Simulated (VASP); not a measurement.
# La2PdS4 (Fdd2) in VASP: single point with LDA

Aim: the single point of La2PdS4 with LDA.

All numbers are computed with VASP 6.6.1; they aren't measurements. Logs are shortened: lines on timing, memory, paths and dates and some standing lists are left out, and cuts for length are marked.

## 1. The cell of the first run

It takes space group Fdd2 (No. 43, orthorhombic). Conventional cell: a = 11.131 Å, b = 13.646 Å, c = 8.699 Å, α = 90.00°, β = 90.00°, γ = 90.00°. Within 3.9 Å of S (site symmetry 1) lie 4 La at 2.87 to 2.93 Å and 7 S at 3.50 to 3.70 Å and 2 Pd at 3.76 to 3.87 Å. S (site symmetry 1) has 2 Pd at 2.47 to 2.69 Å and 3 La at 2.85 to 2.94 Å within 3.3 Å. Pd (site symmetry 2) has 4 S at 2.47 to 2.69 Å and 2 La at 3.21 Å within 3.3 Å. La (site symmetry 1) has 7 S at 2.85 to 2.94 Å and 3 Pd at 3.21 to 3.84 Å within 3.9 Å.

## 2. Single point, LDA

INCAR

```
PREC = Accurate ; ENCUT = 500
EDIFF = 1E-6 ; ISMEAR = -1
SIGMA = 0.0656 ; LREAL = False
LASPH = True ; NELM = 200
ALGO = Normal ; ISIF = 2
LWAVE = False ; LCHARG = False
NBANDS = 69 ; NELECT = 113.0
GGA_COMPAT = False ; LMAXMIX = 6
KPAR = 4
```

KPOINTS

```
regular mesh
0
Gamma
  6 6 6
```

POSCAR

```
La2PdS4
1.0
   -5.5657120000      0.0000000000      4.3492990000
    5.5657120000      0.0000000000      4.3492990000
    0.0000000000      6.8231210000      4.3492990000
S Pd La
8 2 4
Direct
    0.9917000000      0.5503000000      0.7518000000
    0.3021000000      0.7435000000      0.2482000000
    0.3003000000      0.2417000000      0.2518000000
    0.4935000000      0.5521000000      0.7482000000
    0.7767000000      0.1163000000      0.2208000000
    0.3371000000      0.9975000000      0.7792000000
    0.8663000000      0.0267000000      0.7208000000
    0.7475000000      0.5871000000      0.2792000000
    0.0000000000      0.0000000000      0.0000000000
    0.7500000000      0.2500000000      0.5000000000
    0.9299000000      0.8355000000      0.4446000000
    0.2801000000      0.3745000000      0.5554000000
    0.5855000000      0.1799000000      0.9446000000
    0.1245000000      0.5301000000      0.0554000000
```

Potentials or basis: VASP PAW LDA potentials, release 64 (S, Pd, La).

Command:

```bash
cat potpaw_LDA.64/S/POTCAR potpaw_LDA.64/Pd/POTCAR potpaw_LDA.64/La/POTCAR > POTCAR
mpirun -np 4 vasp_std > vasp.out
```

OUTCAR:

```text
PREC = Accurate
   ENCUT = 500
   EDIFF = 1E-6
   ISMEAR = -1
   LREAL = False
   LASPH = True
   NELM = 200
   ISIF = 2
   NELECT = 113.0

 ion  position               nearest neighbor table
   1  0.992  0.550  0.752-  13 2.87  11 2.87  14 2.88  12 2.93
   2  0.302  0.743  0.248-  14 2.87  12 2.87  13 2.88  11 2.93
   3  0.300  0.242  0.252-  11 2.87  13 2.87  12 2.88  14 2.93
   4  0.493  0.552  0.748-  12 2.87  14 2.87  11 2.88  13 2.93
   5  0.777  0.116  0.221-   9 2.47  10 2.69  14 2.85  11 2.89  13 2.94
   6  0.337  0.998  0.779-   9 2.47  10 2.69  13 2.85  12 2.89  14 2.94
   7  0.866  0.027  0.721-  10 2.47   9 2.69  12 2.85  13 2.89  11 2.94
   8  0.748  0.587  0.279-  10 2.47   9 2.69  11 2.85  14 2.89  12 2.94
   9  0.000  0.000  0.000-   6 2.47   5 2.47   8 2.69   7 2.69  12 3.21  11 3.21  13 3.56  14 3.56

  10  0.750  0.250  0.500-   8 2.47   7 2.47   6 2.69   5 2.69  14 3.21  13 3.21  11 3.56  12 3.56

  11  0.930  0.836  0.445-   8 2.85   3 2.87   1 2.87   4 2.88   5 2.89   2 2.93   7 2.94   9 3.21
                            10 3.56
  12  0.280  0.374  0.555-   7 2.85   4 2.87   2 2.87   3 2.88   6 2.89   1 2.93   8 2.94   9 3.21
                            10 3.56
  13  0.586  0.180  0.945-   6 2.85   1 2.87   3 2.87   2 2.88   7 2.89   4 2.93   5 2.94  10 3.21
                             9 3.56
  14  0.124  0.530  0.055-   5 2.85   2 2.87   4 2.87   1 2.88   8 2.89   3 2.93   6 2.94  10 3.21
                             9 3.56

  LATTYP: Found a face centered orthorhombic cell.
 ALAT       =     8.6985980000
 B/A-ratio  =     1.2796802427
 C/A-ratio  =     1.5687863722

  Lattice vectors:

 A1 = (   5.5657120000,   6.8231210000,   0.0000000000)
 A2 = (   0.0000000000,   6.8231210000,   4.3492990000)
 A3 = (   5.5657120000,   0.0000000000,   4.3492990000)

Analysis of symmetry for initial positions (statically):
=====================================================================
 Subroutine PRICEL returns:
 Original cell was already a primitive cell.

 Routine SETGRP: Setting up the symmetry group for a
 face centered orthorhombic supercell.

 Subroutine GETGRP returns: Found  4 space group operations
 (whereof  2 operations were pure point group operations)
 out of a pool of  8 trial point group operations.

The static configuration has the point symmetry C_2 .
 The point group associated with its full space group is C_2v.

Analysis of symmetry for dynamics (positions and initial velocities):
=====================================================================
 Subroutine PRICEL returns:
 Original cell was already a primitive cell.

 Routine SETGRP: Setting up the symmetry group for a
 face centered orthorhombic supercell.

 Subroutine GETGRP returns: Found  4 space group operations
 (whereof  2 operations were pure point group operations)
 out of a pool of  8 trial point group operations.

The dynamic configuration has the point symmetry C_2 .
 The point group associated with its full space group is C_2v.

 Subroutine INISYM returns: Found  4 space group operations
 (whereof  2 operations are pure point group operations),
 and found     1 'primitive' translations

----------------------------------------------------------------------------------------

                                     Primitive cell

  volume of cell :     330.3338

  direct lattice vectors                    reciprocal lattice vectors
    -5.565712000  0.000000000  4.349299000    -0.089835766 -0.073280248  0.114961055
     5.565712000  0.000000000  4.349299000     0.089835766 -0.073280248  0.114961055
     0.000000000  6.823121000  4.349299000     0.000000000  0.146560496  0.000000000

  length of vectors
     7.063536781  7.063536781  8.091438807     0.163268196  0.163268196  0.146560496

  position of ions in fractional coordinates (direct lattice)
     0.991700000  0.550300000  0.751800000
     0.302100000  0.743500000  0.248200000
     0.300300000  0.241700000  0.251800000
     0.493500000  0.552100000  0.748200000
     0.776700000  0.116300000  0.220800000
     0.337100000  0.997500000  0.779200000
     0.866300000  0.026700000  0.720800000
     0.747500000  0.587100000  0.279200000
     0.000000000  0.000000000  0.000000000
     0.750000000  0.250000000  0.500000000
     0.929900000  0.835500000  0.444600000
     0.280100000  0.374500000  0.555400000
     0.585500000  0.179900000  0.944600000
     0.124500000  0.530100000  0.055400000

  ion indices of the primitive-cell ions
   primitive index   ion index
                 1           1
                 2           2
                 3           3
                 4           4
                 5           5
                 6           6
                 7           7
                 8           8
                 9           9
                10          10
                11          11
                12          12
                13          13
                14          14

----------------------------------------------------------------------------------------

 KPOINTS: regular mesh

Automatic generation of k-mesh.
 Grid dimensions read from file:
 generate k-points for:    6    6    6

 Generating k-lattice:

  Cartesian coordinates                     Fractional coordinates (reciprocal lattice)
    -0.014972628 -0.012213375  0.019160176     0.166666667  0.000000000  0.000000000
     0.014972628 -0.012213375  0.019160176     0.000000000  0.166666667  0.000000000
     0.000000000  0.024426749  0.000000000     0.000000000  0.000000000  0.166666667

  Length of vectors
     0.027211366  0.027211366  0.024426749

  Shift w.r.t. Gamma in fractional coordinates (k-lattice)
     0.000000000  0.000000000  0.000000000

 Subroutine IBZKPT returns following result:
 ===========================================

 Found     46 irreducible k-points:

 Following reciprocal coordinates:
            Coordinates               Weight
  0.000000  0.000000  0.000000      1.000000
  0.166667  0.000000  0.000000      8.000000
  0.333333  0.000000 -0.000000      8.000000
  0.500000  0.000000 -0.000000      4.000000
  0.166667  0.166667  0.000000      4.000000
  0.333333  0.166667  0.000000      8.000000
[... 16 lines left out ...]
 -0.166667  0.166667  0.166667      4.000000
  0.333333  0.333333  0.166667      4.000000
 [... further k-points ...]
   k-points           NKPTS =     46   k-points in BZ     NKDIM =     46   number of bands    NBANDS=     69
   number of dos      NEDOS =    301   number of ions     NIONS =     14
   total plane-waves  NPLWV = 174960
   dimension x,y,z NGX =    54 NGY =   54 NGZ =   60
   dimension x,y,z NGXF=   108 NGYF=  108 NGZF=  120
   ions per type =               8   2   4
   NGX,Y,Z   is equivalent  to a cutoff of  12.71, 12.71, 12.33 a.u.
   NGXF,Y,Z  is equivalent  to a cutoff of  25.42, 25.42, 24.66 a.u.
 SYSTEM =  unknown system
   PREC   = accura    normal or accurate (medium, high low for compatibility)
   ISTART =      0    job   : 0-new  1-cont  2-samecut
   ICHARG =      2    charge: 1-file 2-atom 10-const
   ISPIN  =      1    spin polarized calculation?
   LNONCOLLINEAR =      F non collinear calculations
   LSORBIT =      F    spin-orbit coupling
   LASPH  =      T    aspherical Exc in radial PAW
   ENCUT  =  500.0 eV  36.75 Ry    6.06 a.u.  12.88 12.88 14.75*2*pi/ulx,y,z
   NELM   =    200;   NELMIN=  2; NELMDL= -5     # of ELM steps
   EDIFF  = 0.1E-05   stopping-criterion for ELM
   LREAL  =      F    real-space projection
   EDIFFG = 0.1E-04   stopping-criterion for IOM
   NSW    =      0    number of steps for IOM
   IBRION =     -1    ionic relax: 0-MD 1-quasi-New 2-CG
   NFREE  =      0    steps in history (QN), initial steepest desc. (CG)
   ISIF   =      2    stress and relaxation
   ISYM   =      2    0-nonsym 1-usesym 2-fastsym
   POTIM  = 0.5000    time-step for ionic-motion
   TEBEG  =    0.0;   TEEND  =   0.0 temperature during run
   PSTRESS=    0.0 pullay stress
   NELECT =     113.0000    total number of electrons
   NUPDOWN=      -1.0000    fix difference up-down
   EMIN   =  10.00;   EMAX   =-10.00  energy-range for DOS
   EFERMI =   0.00;   METHOD = LEGACY
   ISMEAR =    -1;   SIGMA  =   0.07  broadening in eV -4-tet -1-fermi 0-gaus
   EFERMI_NEDOS =   21; number of points for ismear=-14 and -15
   IALGO  =     38    algorithm
   IMIX   =      4    mixing-type and parameters
     AMIX     =   0.40;   BMIX     =  1.00
     AMIX_MAG =   1.60;   BMIX_MAG =  1.00
  volume/ion in A,a.u.               =      23.60       159.23
  Fermi-wavevector in a.u.,A,eV,Ry     =   1.144941  2.163626 17.835755  1.310891
  Thomas-Fermi vector in A             =   2.281632
   LORBIT       =      0    0 simple, 1 ext, 2 COOP (PROOUT), +10 PAW based schemes
   GGA     = CA    functional components
   LHFCALC =     F    Hartree Fock is set to
   AEXX    =    0.0000 exact exchange contribution
   IVDW    =     0    specifies the selected vdW correction
   LEPSILON=     F    determine dielectric tensor
   LRPA    =     F    only Hartree local field effects (RPA)
 non-spin polarized calculation
  energy-cutoff  :      500.00
  volume of cell :      330.33
 maximum number of plane-waves:      8420
 NGX is ok and might be reduce to    54

 number of electron     112.9999990 magnetization

 Free energy of the ion-electron system (eV)
  ---------------------------------------------------
  ext. energy  EPLUGINS =         0.00000000
  ---------------------------------------------------
  free energy    TOTEN  =       -87.72296263 eV

  energy without entropy =      -87.54424396  energy(sigma->0) =      -87.63360329

 E-fermi :   5.3673     XC(G=0): -10.2278

 val. band max:        5.3629951004   @ k =   0.1667   0.1667   0.1667
 cond. band min:       5.3673750269   @ k =  -0.1667  -0.0000   0.3333
 fundamental gap:      0.0043799265
 Fermi energy:         5.3672767121

 k-point     1 :       0.0000    0.0000    0.0000
  band No.  band energies     occupation
      1     -25.6827      2.00000
      2     -25.6525      2.00000
      3     -25.6524      2.00000
      4     -25.6521      2.00000
      5     -10.1486      2.00000
      6     -10.0652      2.00000
[... 60 lines left out ...]
     67       8.7560      0.00000
     68       8.7880      0.00000

 k-point     2 :       0.1667    0.0000    0.0000
  band No.  band energies     occupation
      1     -25.6805      2.00000
      2     -25.6546      2.00000
      3     -25.6532      2.00000
      4     -25.6513      2.00000
      5     -10.1319      2.00000
      6     -10.0768      2.00000
[... 60 lines left out ...]
     67       8.7504      0.00000
     68       8.7787      0.00000

 k-point     3 :       0.3333    0.0000   -0.0000
  band No.  band energies     occupation
      1     -25.6752      2.00000
      2     -25.6574      2.00000
      3     -25.6560      2.00000
      4     -25.6510      2.00000
      5     -10.0995      2.00000
      6     -10.0609      2.00000
[... 1480 lines left out ...]
     67       8.7577      0.00000
     68       8.7969      0.00000

 k-point    24 :       0.3333    0.3333    0.1667
  band No.  band energies     occupation
      1     -25.6676      2.00000
      2     -25.6614      2.00000
      3     -25.6587      2.00000
      4     -25.6519      2.00000
      5     -10.1168      2.00000
      6     -10.0446      2.00000
[... 60 lines left out ...]
     67       8.7351      0.00000
     68       8.7744      0.00000

 [... further k-points ...]

 [bands above 68 left out]

------------------------ aborting loop because EDIFF is reached ----------------------------------------

  FORCE on cell =-STRESS in cart. coord.  units (eV):
  Direction    XX          YY          ZZ          XY          YZ          ZX
  --------------------------------------------------------------------------------------
  -------------------------------------------------------------------------------------
  Total        1.1618172      3.1197378      4.0642613      0.0000000      0.0000000      0.0000000
  in kB        5.6350184     15.1312784     19.7123835      0.0000000      0.0000000      0.0000000
  external PRESSURE =      13.4928934 kB  Pullay stress =       0.0000000 kB

 VOLUME and BASIS-vectors are now :
 -----------------------------------------------------------------------------
  energy-cutoff  :      500.00
  volume of cell :      330.33
      direct lattice vectors                 reciprocal lattice vectors
    -5.565712000  0.000000000  4.349299000    -0.089835766 -0.073280248  0.114961055
     5.565712000  0.000000000  4.349299000     0.089835766 -0.073280248  0.114961055
     0.000000000  6.823121000  4.349299000     0.000000000  0.146560496  0.000000000

 POSITION                                       TOTAL-FORCE (eV/Angst)
 -----------------------------------------------------------------------------------
     -2.45671      5.12962      9.97642        -0.205715     -0.035313     -0.210535
      2.45671      1.69350      5.62712         0.205715      0.035313     -0.210535
     -0.32615      1.71806      3.45247         0.205715     -0.035313     -0.210535
      0.32615      5.10506      7.80177        -0.205715      0.035313     -0.210535
     -3.67560      1.50655      4.84425        -0.467356      0.129875     -0.018972
      3.67560      5.31658      9.19355         0.467356     -0.129875     -0.018972
     -4.67297      4.91811      7.01890         0.467356      0.129875     -0.018972
     -0.89274      1.90502      7.01890        -0.467356     -0.129875     -0.018972
      0.00000      0.00000      0.00000         0.000000      0.000000     -0.288745
     -2.78286      3.41156      6.52395         0.000000      0.000000     -0.288745
     -0.52540      3.03356      9.61195        -0.443614      0.526835      0.373880
      0.52540      3.78956      5.26265         0.443614     -0.526835      0.373880
     -2.25745      6.44512      7.43730         0.443614      0.526835      0.373880
      2.25745      0.37800      3.08800        -0.443614     -0.526835      0.373880
 -----------------------------------------------------------------------------------
    total drift:                                0.000000      0.000001      0.000279

  FREE ENERGIE OF THE ION-ELECTRON SYSTEM (eV)
  ---------------------------------------------------
  free  energy   TOTEN  =       -87.7229626283 eV

  energy  without entropy=      -87.5442439564  energy(sigma->0) =      -87.63360329
```

Wall time 6.7 min (4 MPI ranks of AMD EPYC 7R13 (Zen 3), shared host); peak memory 0.9 GiB.

What came out:

* Free energy: -87.7230 eV
* Largest force: 0.784 eV/Å

Forces in eV/Å, atoms in the order of the input:
```
S   -0.206 -0.035 -0.211
S    0.206  0.035 -0.211
S    0.206 -0.035 -0.211
S   -0.206  0.035 -0.211
S   -0.467  0.130 -0.019
S    0.467 -0.130 -0.019
S    0.467  0.130 -0.019
S   -0.467 -0.130 -0.019
Pd   0.000  0.000 -0.289
Pd   0.000  0.000 -0.289
La  -0.444  0.527  0.374
La   0.444 -0.527  0.374
La   0.444  0.527  0.374
La  -0.444 -0.527  0.374
```

Caveat: the cell carries a net charge on a neutralising background, which shifts energy and pressure; the cell is charged against a uniform background, so pressure and absolute levels hang on convention; spin-orbit coupling is left out, which moves the levels of the heavy elements; an odd number of electrons without spin polarisation forces a metal; a magnetic or distorted state may lie lower.
